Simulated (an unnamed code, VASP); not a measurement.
**TaBi in VASP and in the unnamed code**

Contents of INCAR:

```
ALGO     = Fast           # electronic algorithm
EDIFF    = 1E-6           # SCF threshold, eV
ENCUT    = 520            # plane-wave cutoff, eV
GGA      = PE             # functional
ISIF     = 2              # what is computed and relaxed
ISMEAR   = 0              # smearing method
LASPH    = True           # aspherical terms in the spheres
LCHARG   = False          # write CHGCAR
LREAL    = False          # projectors in reciprocal space
LWAVE    = False          # write WAVECAR
NBANDS   = 20             # bands
NELM     = 80             # most SCF steps
PREC     = Accurate       # precision mode
SIGMA    = 0.05           # smearing width, eV
```

KPOINTS

```
k-points
0
Gamma
  10 10 10
```

POSCAR

```
TaBi
1.0
    0.0000000000      3.2304824722      3.2304824722
    3.2304824722      0.0000000000      3.2304824722
    3.2304824722      3.2304824722      0.0000000000
Ta Bi
1 1
Direct
    0.0000000000      0.0000000000      0.0000000000
    0.2623820514      0.2623820514      0.2376179486
```

Input for the unnamed code:

```yaml
crystal:
  lattice:
    - [0.0, 3.2304824722, 3.2304824722]
    - [3.2304824722, 0.0, 3.2304824722]
    - [3.2304824722, 3.2304824722, 0.0]
  atoms:
    - { symbol: Ta, position: [0.0, 0.0, 0.0] }
    - { symbol: Bi, position: [0.2623820514, 0.2623820514, 0.2376179486] }
basis:
  ecutwfc: 420
  ecutrho_ratio: 4
kpoints:
  mp_grid: { grid: [10, 10, 10] }
hamiltonian:
  xc: pbe
scf:
  occupations: { method: gaussian, width: 0.05 }
output:
  forces: true
  stress: true
  eigenvalues: true
  write_density: true
  write_potential: true
  elf: true
  volumetric_format: npy
```

Alike in both runs: task single point; functional PBE; k mesh 10 × 10 × 10; occupations gaussian, width 0.05 eV; no spin polarisation.

```csv
,VASP,unnamed code
version,VASP 6.6.1,unnamed code
potentials or method,"VASP PAW PBE potentials, release 64 (Ta_pv, Bi_d)","scalar-relativistic, plane waves, PAW"
plane-wave cutoff (eV),520,420
valence electrons in the cell,26,28
```

```csv
,VASP,unnamed code,unnamed code less VASP
gap on the k mesh at the Fermi level (eV),none,none,-
pressure (GPa),0.1,0.1,+0.06
"traceless stress, the component that is largest in VASP (GPa)",-2.77,-2.78,-0.011
rms of the force components (eV/Å),0.344,0.345,+0.0011
```

Atom by atom the forces differ by 0.001 eV/Å (rms over components). A gap of «none» marks a metal or a gap that the smearing closes. VASP's potentials hold 26 valence electrons a cell and the unnamed code's 28, so a difference there can come from the potentials and not from the codes.

Neither program's run includes spin-orbit coupling.

Run times:

- unnamed code: 13 s of wall time on 2 threads of an Arm Neoverse V2, started by `dft run input.yaml --threads 2 --pin off --max-ram 2662MiB --backend cpu --events-out ev --progress --plain --runs-dir out`.

Each time is that of a single run on a shared host, so it is rough. A run may also have computed things that aren't shown. The unnamed code was a development build.
